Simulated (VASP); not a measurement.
# YbBe5 (F-43m) in VASP: further runs

YbBe5 is run at these levels: PBE; tasks: single point, relaxation of cell and atoms.

Program: VASP 6.6.1. These are calculated values, not measurements. Logs are shortened: lines on timing, memory, paths and dates and some standing lists are left out, and cuts for length are marked.

**1. The cell of the first run**

The structure is cubic, space group F-43m (No. 216). The conventional cell has a = 6.523 Å, b = 6.523 Å, c = 6.523 Å, α = 90.00°, β = 90.00°, γ = 90.00°. Yb (site symmetry -43m) has 16 Be at 2.71 to 2.82 Å within 3.6 Å. Be (site symmetry -43m) has 12 Be at 2.70 Å and 4 Yb at 2.82 Å within 3.6 Å. Be (site symmetry 3m) has 9 Be at 2.28 to 2.70 Å and 3 Yb at 2.71 Å within 3.0 Å.

**2. Single point, PBE, collinear spin, ferromagnetic start**

Input file INCAR:

```
SYSTEM = YbBe5
  ALGO = Normal
  EDIFF = 1E-7
  ENCUT = 520
  GGA = PE
  ISIF = 2
  ISMEAR = 0
  ISPIN = 2
  LASPH = .True.
  LCHARG = .False.
  LMAXMIX = 6
  LORBIT = 11
  LREAL = .False.
  LWAVE = .False.
  MAGMOM = 1 0 0 0 0 0
  NBANDS = 30
  NELM = 150
  PREC = Accurate
  SIGMA = 0.1
```

Input file KPOINTS:

```
k-points
0
Gamma
  4 4 4
  0 0 0
```

Input file POSCAR:

```
YbBe5
1.0
    0.0000000000      3.2617392890      3.2617392890
    3.2617392890      0.0000000000      3.2617392890
    3.2617392890      3.2617392890      0.0000000000
Yb Be
1 5
Direct
    0.0000000000      0.0000000000      0.0000000000
    0.7500000000      0.7500000000      0.7500000000
    0.3766888795      0.3766888795      0.8699333614
    0.3766888795      0.8699333614      0.3766888795
    0.3766888795      0.3766888795      0.3766888795
    0.8699333614      0.3766888795      0.3766888795
```

Potentials or basis: VASP PAW PBE potentials, release 64 (Yb, Be).

Run with:

```
$ cat potpaw_PBE.64/Yb/POTCAR potpaw_PBE.64/Be/POTCAR > POTCAR
$ mpirun -np 1 vasp_std > vasp.out
```

OUTCAR:

```text
SYSTEM = YbBe5
   EDIFF = 1E-7
   ENCUT = 520
   GGA = PE
   ISIF = 2
   ISMEAR = 0
   ISPIN = 2
   LASPH = .True.
   LORBIT = 11
   LREAL = .False.
   NELM = 150
   PREC = Accurate

 ion  position               nearest neighbor table
   1  0.000  0.000  0.000-   3 2.71   4 2.71   6 2.71   5 2.71   5 2.71   5 2.71   4 2.71   6 2.71
                             6 2.71   3 2.71   3 2.71   4 2.71   2 2.82   2 2.82   2 2.82   2 2.82
   2  0.750  0.750  0.750-   1 2.82   1 2.82   1 2.82   1 2.82
   3  0.377  0.377  0.870-   4 2.28   5 2.28   6 2.28   5 2.34   4 2.34   6 2.34   1 2.71   1 2.71
                             1 2.71
   4  0.377  0.870  0.377-   3 2.28   5 2.28   6 2.28   3 2.34   5 2.34   6 2.34   1 2.71   1 2.71
                             1 2.71
   5  0.377  0.377  0.377-   3 2.28   4 2.28   6 2.28   3 2.34   4 2.34   6 2.34   1 2.71   1 2.71
                             1 2.71
   6  0.870  0.377  0.377-   3 2.28   4 2.28   5 2.28   5 2.34   3 2.34   4 2.34   1 2.71   1 2.71
                             1 2.71

  LATTYP: Found a face centered cubic cell.
 ALAT       =     6.5234785780

  Lattice vectors:

 A1 = (   0.0000000000,   3.2617392890,   3.2617392890)
 A2 = (   3.2617392890,   0.0000000000,   3.2617392890)
 A3 = (   3.2617392890,   3.2617392890,   0.0000000000)

Analysis of symmetry for initial positions (statically):
=====================================================================
 Subroutine PRICEL returns:
 Original cell was already a primitive cell.

 Routine SETGRP: Setting up the symmetry group for a
 face centered cubic supercell.

 Subroutine GETGRP returns: Found 24 space group operations
 (whereof 24 operations were pure point group operations)
 out of a pool of 48 trial point group operations.

The static configuration has the point symmetry T_d .

Analysis of symmetry for dynamics (positions and initial velocities):
=====================================================================
 Subroutine PRICEL returns:
 Original cell was already a primitive cell.

 Routine SETGRP: Setting up the symmetry group for a
 face centered cubic supercell.

 Subroutine GETGRP returns: Found 24 space group operations
 (whereof 24 operations were pure point group operations)
 out of a pool of 48 trial point group operations.

The dynamic configuration has the point symmetry T_d .

Analysis of structural, dynamic, and magnetic symmetry:
[... 142 lines left out ...]

 number of electron      33.9999989 magnetization       0.0001078

 Free energy of the ion-electron system (eV)
  ---------------------------------------------------
  ext. energy  EPLUGINS =         0.00000000
  ---------------------------------------------------
  free energy    TOTEN  =       -20.68818899 eV

  energy without entropy =      -20.66949915  energy(sigma->0) =      -20.67884407

 E-fermi :   4.5762     XC(G=0): -10.6222

 val. band max:        4.4788495852   @ k =   0.5000   0.2500   0.0000
 cond. band min:       4.6277028028   @ k =   0.5000   0.0000   0.0000
 fundamental gap:      0.1488532176
 Fermi energy:         4.5761836379

 spin component 1

 k-point     1 :       0.0000    0.0000    0.0000
  band No.  band energies     occupation
      1     -46.5313      1.00000
      2     -18.8812      1.00000
      3     -18.8812      1.00000
      4     -18.8812      1.00000
      5      -4.4168      1.00000
      6       1.4682      1.00000
[... 245 lines left out ...]
     28      13.6401      0.00000
     29      13.7463      0.00000
 Fermi energy:         4.5761836379

 spin component 2

 k-point     1 :       0.0000    0.0000    0.0000
  band No.  band energies     occupation
      1     -46.5313      1.00000
      2     -18.8812      1.00000
      3     -18.8812      1.00000
      4     -18.8812      1.00000
      5      -4.4168      1.00000
      6       1.4682      1.00000
[... 245 lines left out ...]
     28      13.6401      0.00000
     29      13.7463      0.00000
 [bands above 29 left out]

------------------------ aborting loop because EDIFF is reached ----------------------------------------

  FORCE on cell =-STRESS in cart. coord.  units (eV):
  Direction    XX          YY          ZZ          XY          YZ          ZX
  --------------------------------------------------------------------------------------
  -------------------------------------------------------------------------------------
  Total        0.0570288      0.0570288      0.0570288      0.0000000     -0.0000000      0.0000000
  in kB        1.3165188      1.3165188      1.3165188      0.0000000     -0.0000000      0.0000000
  external PRESSURE =       1.3165188 kB  Pullay stress =       0.0000000 kB

 VOLUME and BASIS-vectors are now :
 -----------------------------------------------------------------------------
  energy-cutoff  :      520.00
  volume of cell :       69.40
      direct lattice vectors                 reciprocal lattice vectors
     0.000000000  3.261739289  3.261739289    -0.153292448  0.153292448  0.153292448
     3.261739289  0.000000000  3.261739289     0.153292448 -0.153292448  0.153292448
     3.261739289  3.261739289  0.000000000     0.153292448  0.153292448 -0.153292448

 POSITION                                       TOTAL-FORCE (eV/Angst)
 -----------------------------------------------------------------------------------
      0.00000      0.00000      0.00000         0.000000      0.000000     -0.000000
      4.89261      4.89261      4.89261         0.000000      0.000000     -0.000000
      4.06616      4.06616      2.45732         0.105681      0.105681     -0.105681
      4.06616      2.45732      4.06616         0.105681     -0.105681      0.105681
      2.45732      2.45732      2.45732        -0.105681     -0.105681     -0.105681
      2.45732      4.06616      4.06616        -0.105681      0.105681      0.105681
 -----------------------------------------------------------------------------------
    total drift:                               -0.000000     -0.000000     -0.000001

  FREE ENERGIE OF THE ION-ELECTRON SYSTEM (eV)
  ---------------------------------------------------
  free  energy   TOTEN  =       -20.6881889932 eV

  energy  without entropy=      -20.6694991535  energy(sigma->0) =      -20.67884407

 total charge

# of ion       s       p       d       f       tot
--------------------------------------------------
    1        2.195   6.137   0.658  13.459  22.449
    2        0.342   0.486   0.000   0.000   0.828
    3        0.421   0.625   0.000   0.000   1.045
    4        0.421   0.625   0.000   0.000   1.045
    5        0.421   0.625   0.000   0.000   1.045
    6        0.421   0.625   0.000   0.000   1.045
--------------------------------------------------
tot          4.219   9.122   0.658  13.459  27.459

 magnetization (x)

# of ion       s       p       d       f       tot
--------------------------------------------------
    1       -0.000   0.000   0.000   0.000   0.000
    2        0.000   0.000   0.000   0.000   0.000
    3        0.000   0.000   0.000   0.000   0.000
    4        0.000   0.000   0.000   0.000   0.000
    5        0.000   0.000   0.000   0.000   0.000
    6        0.000   0.000   0.000   0.000   0.000
--------------------------------------------------
tot         -0.000   0.000   0.000   0.000   0.000
```

stdout:

```text
POSCAR found type information on POSCAR YbBe
 POSCAR found :  2 types and       6 ions
 scaLAPACK will be used
 LDA part: xc-table for (Slater+PW92), standard interpolation
 POSCAR, INCAR and KPOINTS ok, starting setup
 FFT: planning ... GRIDC
 FFT: planning ... GRID_SOFT
 FFT: planning ... GRID
 WAVECAR not read
 entering main loop
```

It took 4 min on 1 thread of Intel Xeon Platinum 8259CL at 2.50GHz (Skylake/Cascade Lake), shared host; peak memory 0.26 GiB.

Results:

```yaml
Free_energy: -20.6882 eV
Pressure: 0.1 GPa
Largest_force: 0.183 eV/Å
Band_gap_on_the_k_mesh: zero (filled and empty bands overlap)
Net_moment: 0.00 μB per cell
Valence_electrons_inside_the_program's_atomic_spheres: Yb 22.45; Be 0.83, 1.04
```

Forces in eV/Å, atoms in the order of the input:
```
Yb   0.000  0.000  0.000
Be   0.000  0.000  0.000
Be   0.106  0.106 -0.106
Be   0.106 -0.106  0.106
Be  -0.106 -0.106 -0.106
Be  -0.106  0.106  0.106
```

Caveat: the k points lie up to 0.42 Å⁻¹ apart; spin-orbit coupling is left out, which moves the levels of the heavy elements; without U or exact exchange the f levels are misplaced, which can close gaps and shift moments and volumes. The state reached can hang on the start; a lower one may exist.

[end of part 1 of 2]
